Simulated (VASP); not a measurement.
Write the native input for VASP 6.6.1 that does the following.

- Task: single point
- Functional: PBE
- Potentials or basis: VASP PAW PBE potentials, release 64 (Si, C, H)
- Cutoff: 520 eV
- k mesh: 1 × 1 × 1, shifted
- Occupations: gaussian, width 0.01 eV
- Spin: no spin polarisation
- Dipole correction: no
- Further INCAR settings: LREAL = Auto; ALGO = Normal; EDIFF = 1e-06; NBANDS = 85

The structure of Si15H2C16 (a cell with a defect) lies in POSCAR:

```
Si15H2C16
1.0
    6.1879230315      0.0000000592      0.0000000000
   -3.0939615615      5.3588985092      0.0000000000
    0.0000000000      0.0000000000     10.1287833600
Si C H
15 16 2
Direct
    0.3374390193      0.1659490021      0.9373944298
   -0.0026779449     -0.0048180951      0.6879341454
    0.0046712557      0.0007066296      0.1904405630
    0.3365668745      0.6652645079      0.9378015444
    0.1620090324      0.8316017721      0.4389942948
   -0.0028533059      0.4978683322      0.6880415100
    0.0048683018      0.5043148582      0.1905550841
    0.8364889851      0.1657933767      0.9379181686
    0.6572032808      0.3298722971      0.4367141443
    0.4997670107     -0.0026950363      0.6873015882
    0.5034872340      0.0017398649      0.1870129009
    0.8377694058      0.6656793694      0.9381156769
    0.6609918239      0.8309252768      0.4369414251
    0.4939843288      0.4955771041      0.6851907276
    0.5114779359      0.5060612717      0.1890876219
    0.3330868391      0.1631912657      0.7498040548
    0.1790578203      0.3405489639      0.2370091113
   -0.0132665957     -0.0192781905      0.5027537921
    0.0044633310      0.0015977945      0.0011225974
    0.3323211764      0.6633780820      0.7504164838
    0.1708044425      0.8368206519      0.2513039700
   -0.0126131665      0.5052301302      0.5032230201
    0.0036417668      0.4993275425      0.0022401349
    0.8339424869      0.1636308236      0.7506201483
    0.6712106162      0.3349820579      0.2499006170
    0.4963573080     -0.0020617866      0.5010017930
    0.5025680780     -0.0005324453      0.0006332301
    0.8329035459      0.6635590683      0.7523052460
    0.6710505051      0.8389465362      0.2494538067
    0.5163903116      0.5098625764      0.5007462465
    0.5040634192      0.5000003259      0.0004515573
    0.0933591227      0.1725980342      0.4640453412
    0.0876276636      0.4161095219      0.4628505847
```

One way to write it, as run:

INCAR

```
SYSTEM = Si15H2C16
ALGO = Normal
EDIFF = 1E-6
ENCUT = 520
GGA = PE
GGA_COMPAT = .False.
ISIF = 2
ISMEAR = 0
LASPH = .True.
LCHARG = .False.
LREAL = Auto
LWAVE = .False.
NBANDS = 85
NELM = 120
PREC = Accurate
SIGMA = 0.01
```

KPOINTS

```
Automatic mesh
0
Gamma
  1 1 1
  0.25 0.25 0.25
```

Potentials or basis: VASP PAW PBE potentials, release 64 (Si, C, H).

Command:

```bash
$ cat potpaw_PBE.64/Si/POTCAR potpaw_PBE.64/C/POTCAR potpaw_PBE.64/H/POTCAR > POTCAR
$ mpirun -np 1 vasp_std > vasp.out
```

It gave:

The pressure is 0.7 GPa, the largest force is 0.375 eV/Å and the band gap on the k mesh is 0.39 eV.

Caveat: the k points lie up to 0.59 Å⁻¹ apart.

Run time: 5.8 min on 1 thread of Intel(R) Xeon(R) Processor (Emerald Rapids), with other jobs on the host, peak memory 0.47 GiB.
